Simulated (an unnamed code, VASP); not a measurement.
Ga2O3 in VASP and in the unnamed code

INCAR

```
  ALGO = Normal
  EDIFF = 1E-6
  ENCUT = 520
  GGA = PE
  ISIF = 2
  ISMEAR = -1
  LASPH = True
  LCHARG = False
  LREAL = False
  LWAVE = False
  NBANDS = 30
  NELM = 80
  PREC = Accurate
  SIGMA = 0.05
```

KPOINTS

```
k-points
0
Gamma
  10 10 4
```

POSCAR

```
Ga2O3
1.0
    2.6830187700     -1.5499431900      0.0000000000
    2.6830187700      1.5499431900      0.0000000000
   -0.0221418100      0.0000000000      7.6880715900
Ga O
2 3
Direct
    0.6668480600      0.6668480600      0.3103706900
    0.3331519400      0.3331519400      0.6896293100
    0.0000000000      0.0000000000      0.5000000000
    0.6681968600      0.6681968600      0.8236547200
    0.3318031400      0.3318031400      0.1763452800
```

File input.yaml:

```yaml
crystal:
  lattice:
    - [2.68301877, -1.54994319, 0.0]
    - [2.68301877, 1.54994319, 0.0]
    - [-0.02214181, 0.0, 7.68807159]
  atoms:
    - { symbol: Ga, position: [0.66684806, 0.66684806, 0.31037069] }
    - { symbol: Ga, position: [0.33315194, 0.33315194, 0.68962931] }
    - { symbol: O, position: [0.0, 0.0, 0.5] }
    - { symbol: O, position: [0.66819686, 0.66819686, 0.82365472] }
    - { symbol: O, position: [0.33180314, 0.33180314, 0.17634528] }
kpoints:
  mp_grid: { grid: [10, 10, 4] }
scf:
  occupations: { method: fermi_dirac, width: 0.05 }
hamiltonian:
  xc: pbe
  pseudopotentials: { kind: all_electron, lapw: { basis_error: 0.001 } }
output:
  forces: true
  stress: true
  eigenvalues: true
  populations: true
```

Alike in both runs: task single point; functional PBE; k mesh 10 × 10 × 4; occupations fermi-dirac, width 0.05 eV; no spin polarisation.

|  | VASP | unnamed code |
| --- | --- | --- |
| version | VASP 6.6.1 | unnamed code |
| potentials or method | VASP PAW PBE potentials, release 64 (Ga_d, O), cutoff 520 eV | all-electron LAPW, scalar-relativistic |

VASP gave:

| Quantity | Value |
| --- | --- |
| gap on the k mesh at the Fermi level (eV) | 1.44 |
| least direct gap on the mesh (eV) | 1.44 |
| pressure (GPa) | -18.3 |
| traceless stress, the component that is largest in VASP (GPa) | -4.03 |
| rms of the force components (eV/Å) | 1.609 |

Task: Estimate the unnamed code's values.

Result: gap on the k mesh at the Fermi level (eV): 1.48; least direct gap on the mesh (eV): 1.48; pressure (GPa): -18.8; traceless stress, the component that is largest in VASP (GPa): -3.84; rms of the force components (eV/Å): 1.625.

Atom by atom the forces differ by 0.019 eV/Å (rms over components). The unnamed code ran all-electron here, and VASP with PAW potentials.

Time and hardware:

|  | VASP | unnamed code |
| --- | --- | --- |
| wall time | not given | 104 s |
| run on | 1 core | 4 threads |
| processor | Intel Xeon 8259CL | Intel Xeon at 2.5 GHz (Skylake/Cascade Lake) |
| launch command | `mpirun -np 1 vasp_std > vasp.out` | `dft run input.yaml --threads 4 --pin off --max-ram 12288MiB --backend cpu --events-out ev --progress --plain --runs-dir out` |

Each run was timed once on a host shared with other jobs, which can slow it. A time includes anything else that the run computed. The unnamed code was a development build. These times show the scale of the cost.
